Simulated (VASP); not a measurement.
A run of VASP 6.6.1 is set up as follows.

The input INCAR:

```
SYSTEM = Bi2Se3
ALGO     = Normal         ! electronic algorithm
DIPOL    = 0.5 0.5 0.596
EDIFF    = 1E-6           ! SCF threshold, eV
ENCUT    = 400            ! plane-wave cutoff, eV
GGA      = PE             ! functional
GGA_COMPAT= .FALSE.      
IDIPOL   = 3            
ISIF     = 2              ! what is computed and relaxed
ISMEAR   = 0              ! smearing method
IVDW     = 12             ! dispersion correction
LASPH    = .TRUE.         ! aspherical terms in the spheres
LCHARG   = .TRUE.         ! write CHGCAR
LDIPOL   = .TRUE.       
LELF     = .TRUE.         ! ELF
LREAL    = .FALSE.        ! projectors in reciprocal space
LVACPOTAV= .TRUE.       
LVHAR    = .TRUE.       
LWAVE    = .FALSE.        ! write WAVECAR
NBANDS   = 32             ! bands
NELM     = 120            ! most SCF steps
NELMDL   = -8           
PREC     = Accurate       ! precision mode
SIGMA    = 0.04           ! smearing width, eV
```

Contents of KPOINTS:

```
k-points
0
G
  12 12 1
  0 0 0
```

The input POSCAR:

```
Bi2Se3
1.0
    4.0960309279      0.0000000000      0.0000000000
   -2.0480154639      3.5472668382      0.0000000000
    0.0000000000      0.0000000000     26.8700000000
Se Bi
3 2
Direct
    0.6666666667      0.3333333333      0.4637704674
    0.0000000000      0.0000000000      0.5957138025
    0.3333333333      0.6666666667      0.7275311165
    0.3333333333      0.6666666667      0.5234863413
    0.6666666667      0.3333333333      0.6682753850
```

Potentials or basis: VASP PAW PBE potentials, release 64 (Se, Bi_d).

The run is started by

```bash
$ cat potpaw_PBE.64/Se/POTCAR potpaw_PBE.64/Bi_d/POTCAR > POTCAR
$ mpirun -np 1 vasp_std > vasp.out
```

What does it give for the band gap on the k mesh?

1.01 eV (least direct gap 1.34 eV).

What does it give for the dispersion energy per atom?

-0.322 eV.

Forces on the atoms (eV/Å):
```
Se   0.000  0.000  0.057
Se   0.000  0.000  0.026
Se   0.000  0.000  0.021
Bi   0.000  0.000 -0.093
Bi   0.000  0.000 -0.012
```

Caveat: spin-orbit coupling is left out, which moves the levels of the heavy elements.

The PBE+D3(BJ) single point behind this (5 atoms in its input) took 4.4 min (wall time) on one MPI rank of Intel Xeon 8481C. The host was shared with other jobs.
